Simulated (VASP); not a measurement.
A run of VASP 6.6.1:

The input INCAR:

```
SYSTEM = Na2LiSCl
ALGO     = Normal         ! electronic algorithm
EDIFF    = 1E-7           ! SCF threshold, eV
ENCUT    = 520            ! plane-wave cutoff, eV
GGA      = PE             ! functional
ISIF     = 2              ! what is computed and relaxed
ISMEAR   = -1             ! smearing method
ISYM     = 0            
IVDW     = 12             ! dispersion correction
LASPH    = .TRUE.         ! aspherical terms in the spheres
LCHARG   = .TRUE.         ! write CHGCAR
LELF     = .TRUE.         ! ELF
LREAL    = Auto         
LVHAR    = .TRUE.       
LWAVE    = .FALSE.        ! write WAVECAR
NBANDS   = 76             ! bands
NELM     = 60             ! most SCF steps
PREC     = Accurate       ! precision mode
SIGMA    = 0.112          ! smearing width, eV
```

File KPOINTS:

```
Automatic mesh
0
Gamma
  1 1 1
  0.25 0.25 0.25
```

The input POSCAR:

```
Na2LiSCl
1.0
    7.4085490000      0.0137370000      0.1666930000
    0.0137370000      7.2540610000      0.1094660000
    0.1666930000      0.1094660000      7.7222800000
Na S Li Cl
8 4 4 4
Direct
   -0.0041502994      0.9845150248      0.7495840483
    0.0891271778      0.6028314477      0.3410151634
    0.6720667846      0.8546357153      0.9865091163
    0.1578447294      0.1020672115      0.3988079297
    0.9137978383      0.2785331924      0.9661757127
    0.5034517989      0.3419422081      0.8018238219
    0.2785326921      0.8649116638      0.9422087945
    0.6660508968      0.9052263930      0.4990863405
    0.2123373927      0.2670499254      0.6646143310
    0.7860359587      0.4350824518      0.3145504401
    0.3093970224      0.7974579404      0.6002070828
    0.7294858020      0.1397263497      0.7347175366
    0.5555317671      0.2918907002      0.2561774030
    0.1826124246      0.5650914204      0.6846492862
    0.9064146569      0.4068619832      0.6289618439
    0.4686631575      0.5711300293      0.3925684918
    0.4621601492     -0.0285445612      0.2057195281
    0.8866331673      0.6131285432      0.8554479672
    0.9946904947      0.9662937854      0.1429199332
    0.2763124182      0.4981697016      0.0796767288
```

Potentials or basis: VASP PAW PBE potentials, release 64 (Na_pv, S, Li_sv, Cl).

Run with:

```console
$ cat potpaw_PBE.64/Na_pv/POTCAR potpaw_PBE.64/S/POTCAR potpaw_PBE.64/Li_sv/POTCAR potpaw_PBE.64/Cl/POTCAR > POTCAR
$ mpirun -np 1 vasp_std > vasp.out
```

Hardware: 1 thread of AMD EPYC 9R45 96-Core Processor (Zen 5), on a shared host.

Problem. How long does it take, and how much memory?

Solution. Run time: 58 s on 1 thread of AMD EPYC 9R45 96-Core Processor (Zen 5) (shared host), peak memory 0.44 GiB. Counts: scf iterations 19, k points 1.
